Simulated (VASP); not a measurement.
Ce:

```
Ce
1.0
     0.00000    2.26119    2.26119
     2.26119    0.00000    2.26119
     2.26119    2.26119    0.00000
Ce
1
Direct
  0.00000 0.00000 0.00000
```

Program: VASP 6.6.1. Alike in all runs: task single point; level LDA; potentials or basis VASP PAW LDA potentials, release 64 (Ce); spin collinear, ferromagnetic start; cell as given; cutoff (eV) 500.

Question: Order these runs on this cell by their pressure, lowest first.
A. k mesh 4 × 4 × 4; smearing fermi-dirac 0.05 eV
B. k mesh 12 × 12 × 12; smearing fermi-dirac 0.2 eV
C. k mesh 12 × 12 × 12; smearing fermi-dirac 0.01 eV
D. k mesh 12 × 12 × 12; smearing fermi-dirac 1 eV

Answer: A (-2.6 GPa), C (-0.6 GPa), B (1.1 GPa), D (21.3 GPa).

Caveats: some runs use coarse meshes; the magnetic or orbital state may not be the lowest; the moments typed at the start vanished in this run; the cell stands under pressure (at least some runs); so wide a smearing shifts energies and pressures (at least some runs).

Time and hardware: 4 timed runs behind this (LDA single point) needed 10 to 62 s of wall time each, on one MPI rank of various AMD EPYC and Intel Xeon processors. Launch command: `mpirun -np 1 vasp_std > vasp.out`. The hosts were shared with other jobs.
